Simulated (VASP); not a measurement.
Here is a VASP 6.6.1 calculation.

File INCAR:

```
PREC = Accurate
ENCUT = 500
EDIFF = 1E-7
ISMEAR = -1
SIGMA = 0.05
LREAL = False
LASPH = True
NELM = 120
ALGO = Normal
ISIF = 3
LWAVE = False
LCHARG = False
GGA = PS
IBRION = 2
NSW = 50
EDIFFG = -0.02
PSTRESS = 400.0
GGA_COMPAT = False
NELMIN = 4
```

KPOINTS

```
Automatic mesh
0
Gamma
  15 15 15
```

POSCAR

```
Ag
1.0
    2.6600000000      0.0000000000      0.0000000000
    0.0000000000      2.6600000000      0.0000000000
    0.0000000000      0.0000000000      2.6600000000
Ag
1
Direct
    0.0000000000      0.0000000000      0.0000000000
```

Potentials or basis: VASP PAW PBE potentials, release 64 (Ag).

The run is started by

```sh
$ cat potpaw_PBE.64/Ag/POTCAR > POTCAR
$ mpirun -np 1 vasp_std > vasp.out
```

(1) What does it give for the band gap on the k mesh?

(2) What does it give for the relaxed cell?

Results:

(1) zero (an odd number of electrons rules out a gap without spin polarisation).

(2) a = 2.480 Å, b = 2.480 Å, c = 2.480 Å, α = 90.00°, β = 90.00°, γ = 90.00°.

The PBEsol cell relaxation behind this took 38 s of wall time on one MPI rank of Intel Xeon 8481C. The host was shared, so the time is rough.
